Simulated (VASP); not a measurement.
Input of a VASP 6.6.1 run:

The input INCAR:

```
SYSTEM = AlNi
PREC = Accurate
ENCUT = 600
EDIFF = 1E-6
ISMEAR = 0
SIGMA = 0.15
LREAL = .False.
LASPH = .True.
NELM = 120
ALGO = Normal
ISIF = 2
LWAVE = .False.
LCHARG = .False.
GGA = PS
NBANDS = 14
GGA_COMPAT = .False.
```

Contents of KPOINTS:

```
regular mesh
0
Gamma
  16 16 16
  0 0 0
```

POSCAR

```
AlNi
1.0
    2.9333689589      0.0000000000      0.0000000000
    0.0000000000      2.9333689589      0.0000000000
    0.0000000000      0.0000000000      2.9333689589
Al Ni
1 1
Direct
    0.0000000000      0.0000000000     -0.0331956196
    0.5000000000      0.5000000000      0.5152601295
```

Potentials or basis: VASP PAW PBE potentials, release 64 (Al, Ni).

Launch:

```sh
$ cat potpaw_PBE.64/Al/POTCAR potpaw_PBE.64/Ni/POTCAR > POTCAR
$ mpirun -np 1 vasp_std > vasp.out
```

Q: What does it give for the band gap on the k mesh?

A: Zero (an odd number of electrons rules out a gap without spin polarisation).

Q: Estimate the pressure.

A: -9.6 GPa.

Q: Predict the largest force.

A: 0.653 eV/Å.

Forces on the atoms (eV/Å):
```
Al   0.000  0.000  0.653
Ni   0.000  0.000 -0.653
```

Caveat: the cell stands under tension; the PAW data sets were made with another functional, which shifts forces and pressure a little. Spin polarisation is off, so any magnetic state and its effect on volume and gap are missing.

Timing: the PBEsol single point behind this (2 atoms in its input) took 74 s (wall time) on one MPI rank of Intel Xeon 8481C. The host was shared with other jobs, which can slow a run.
